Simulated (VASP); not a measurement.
**Be3Te: single point with PBE**

Be3Te:

```xyz
8
Lattice="-4.2979 4.2979 2.6949 4.2979 -4.2979 2.6949 4.2979 4.2979 -2.6949" Properties=species:S:1:pos:R:3 pbc="T T T"
Be    0.0000    2.1490    0.6737
Be    0.0000    6.4469    0.6737
Be   -2.1490    4.2979    2.0212
Be    2.1490    4.2979    2.0212
Be    4.2979    0.0000    1.3475
Be    0.0000    0.0000    2.6949
Te    0.0000    4.2979    1.3475
Te    0.0000    0.0000    0.0000
```

The cell was generated, and may not be a known phase.

- Program: VASP 6.6.1
- Task: single point
- Functional: PBE
- Potentials or basis: VASP PAW PBE potentials, release 64 (Be, Te)
- Cutoff: 600 eV
- k mesh: 4 × 4 × 4
- Occupations: gaussian, width 0.2 eV
- Spin: no spin polarisation

```
Pressure               : 0.3 GPa
Band gap on the k mesh : zero (bands 12 and 13 overlap by 0.98 eV)
```

Stress tensor (GPa, compression positive):
```
0.44 0.00 0.00
0.00 0.44 0.00
0.00 0.00 0.10
```

Levels at points of the mesh, in eV from the Fermi level:
```tsv
k point	band 9	band 10	band 11	band 12	band 13	band 14
(0.00, 0.00, 0.00)	-2.22	-1.89	-1.43	0.03	0.03	0.33
(0.50, 0.00, 0.00)	-1.37	-0.85	-0.68	0.19	0.46	0.73
(0.50, 0.50, 0.00)	-1.85	-1.85	0.12	0.12	0.17	0.17
(0.50, 0.50, 0.50)	-2.01	-2.01	0.44	0.44	0.71	0.71
```

It took 2.2 min on 1 thread of Intel Xeon 8481C (shared host), peak memory 0.39 GiB.

Caveat: spin-orbit coupling is left out, which moves the levels of the heavy elements.
